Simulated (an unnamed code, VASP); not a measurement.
# One calculation of TaN, two programs

```
CELL_PARAMETERS angstrom
2.91690 0.00000 0.00000
-1.45845 2.52611 0.00000
0.00000 0.00000 5.91423
ATOMIC_POSITIONS crystal
Ta 0.98286 0.00000 0.00000
Ta 0.01714 0.00000 0.50000
N 0.33333 0.66667 0.25000
N 0.66667 0.33333 0.75000
```

Change from the starting cell: mode 4 frozen in at -0.050 Å and mode 5 at +0.000 Å (largest displacements).

Alike in both runs: task single point; functional PBE; k mesh 15 × 15 × 8; occupations gaussian, width 0.15 eV; no spin polarisation.

```csv
,VASP,unnamed code
version,VASP 6.6.1,unnamed code
potentials or method,"VASP PAW PBE potentials, release 64 (Ta_pv, N)","scalar-relativistic, plane waves, PAW"
plane-wave cutoff (eV),520,520
valence electrons in the cell,32,36
```

|  | VASP | unnamed code | unnamed code less VASP |
| --- | --- | --- | --- |
| gap on the k mesh at the Fermi level (eV) | none | none | - |
| pressure (GPa) | 1.2 | 0.4 | -0.80 |
| traceless stress, the component that is largest in VASP (GPa) | 0.16 | 0.07 | -0.093 |
| rms of the force components (eV/Å) | 0.272 | 0.271 | -0.0011 |

Atom by atom the forces differ by 0.001 eV/Å (rms over components). A gap of «none» marks a metal or a gap that the smearing closes. VASP's potentials hold 32 valence electrons a cell and the unnamed code's 36, so a difference there can come from the potentials and not from the codes.

Spin-orbit coupling is off throughout.

Run times:

|  | VASP | unnamed code |
| --- | --- | --- |
| wall time | not given | 31 s |
| run on | 1 core | 2 threads |
| processor | virtual AMD Turin | Arm Neoverse N1 |
| launch command | `mpirun -np 1 vasp_std > vasp.out` | `dft run input.yaml --threads 2 --pin off --max-ram 4096MiB --backend cpu --events-out ev --progress --plain --runs-dir out` |

Each time is that of a single run on a shared host, so it is rough. A time includes anything else that the run computed. The unnamed code was a development build.
